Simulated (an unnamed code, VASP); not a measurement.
## ZnS: VASP beside the unnamed code

INCAR

```
SYSTEM = ZnS
PREC     = Accurate       ! precision mode
ENCUT    = 520            ! plane-wave cutoff, eV
EDIFF    = 1E-6           ! SCF threshold, eV
ISMEAR   = 0              ! smearing method
SIGMA    = 0.05           ! smearing width, eV
LREAL    = .FALSE.        ! projectors in reciprocal space
LASPH    = .TRUE.         ! aspherical terms in the spheres
NELM     = 60             ! most SCF steps
ALGO     = Normal         ! electronic algorithm
ISIF     = 2              ! what is computed and relaxed
LWAVE    = .FALSE.        ! write WAVECAR
LCHARG   = .FALSE.        ! write CHGCAR
GGA      = PS             ! functional
NBANDS   = 66             ! bands
```

KPOINTS

```
Automatic mesh
0
G
  9 9 2
  0 0 0
```

File POSCAR:

```
ZnS
1.0
    3.8919133123      0.0000000000      0.0000000000
   -1.9459566561      3.3704957978      0.0000000000
    0.0000000000      0.0000000000     17.5704318396
Zn S
6 6
Direct
    0.0000000000      0.0000000000      0.0000277175
    0.0000000000      0.0000000000      0.5000277175
    0.3333333333      0.6666666667      0.1767974572
    0.6666666667      0.3333333333      0.6767974572
    0.6666666667      0.3333333333      0.3332753580
    0.3333333333      0.6666666667      0.8332753580
    0.0000000000      0.0000000000      0.1251125986
    0.0000000000      0.0000000000      0.6251125986
    0.3333333333      0.6666666667      0.2916367831
    0.6666666667      0.3333333333      0.7916367831
    0.6666666667      0.3333333333      0.4581259436
    0.3333333333      0.6666666667      0.9581259436
```

Input for the unnamed code:

```yaml
crystal:
  lattice:
    - [3.8919133123, 0.0, 0.0]
    - [-1.9459566561, 3.3704957978, 0.0]
    - [0.0, 0.0, 17.5704318396]
  atoms:
    - { symbol: Zn, position: [0.0, 0.0, 2.77175e-05] }
    - { symbol: Zn, position: [0.0, 0.0, 0.5000277175] }
    - { symbol: Zn, position: [0.3333333333, 0.6666666667, 0.1767974572] }
    - { symbol: Zn, position: [0.6666666667, 0.3333333333, 0.6767974572] }
    - { symbol: Zn, position: [0.6666666667, 0.3333333333, 0.333275358] }
    - { symbol: Zn, position: [0.3333333333, 0.6666666667, 0.833275358] }
    - { symbol: S, position: [0.0, 0.0, 0.1251125986] }
    - { symbol: S, position: [0.0, 0.0, 0.6251125986] }
    - { symbol: S, position: [0.3333333333, 0.6666666667, 0.2916367831] }
    - { symbol: S, position: [0.6666666667, 0.3333333333, 0.7916367831] }
    - { symbol: S, position: [0.6666666667, 0.3333333333, 0.4581259436] }
    - { symbol: S, position: [0.3333333333, 0.6666666667, 0.9581259436] }
basis:
  ecutwfc: 520.0
kpoints:
  mp_grid: { grid: [9, 9, 2] }
hamiltonian:
  xc: pbesol
scf:
  occupations: { method: gaussian, width: 0.05 }
output:
  forces: true
  stress: true
  eigenvalues: true
```

Alike in both runs: task single point; functional PBEsol; k mesh 9 × 9 × 2; occupations gaussian, width 0.05 eV; no spin polarisation.

|  | VASP | unnamed code |
| --- | --- | --- |
| version | VASP 6.6.1 | unnamed code |
| potentials or method | VASP PAW PBE potentials, release 64 (Zn, S) | scalar-relativistic, plane waves, PAW |
| plane-wave cutoff (eV) | 520 | 520 |
| valence electrons in the cell | 108 | 108 |

VASP gave:

| Item | Value |
| --- | --- |
| gap on the k mesh at the Fermi level (eV) | 1.96 |
| least direct gap on the mesh (eV) | 1.96 |
| pressure (GPa) | 2.8 |
| traceless stress, the component that is largest in VASP (GPa) | 13.56 |
| rms of the force components (eV/Å) | 1.264 |

Estimate the unnamed code's values.

gap on the k mesh at the Fermi level (eV): 1.96; least direct gap on the mesh (eV): 1.96; pressure (GPa): 2.6; traceless stress, the component that is largest in VASP (GPa): 13.51; rms of the force components (eV/Å): 1.256.

VASP's potentials were made for PBE, not for PBEsol. Atom by atom the forces differ by 0.008 eV/Å (rms over components). With one functional, cell and mesh, what is left measures potentials, basis and numerics.

Cost of the runs:

- unnamed code: 15 s of wall time on 4 threads of an Arm Neoverse V1, started by `dft run input.yaml --threads 4 --pin off --max-ram 8192MiB --backend cpu --events-out ev --progress --plain --runs-dir out`.

Each time is that of a single run on a shared host, so it is rough. A run may also have computed things that aren't shown. The unnamed code was a development build.
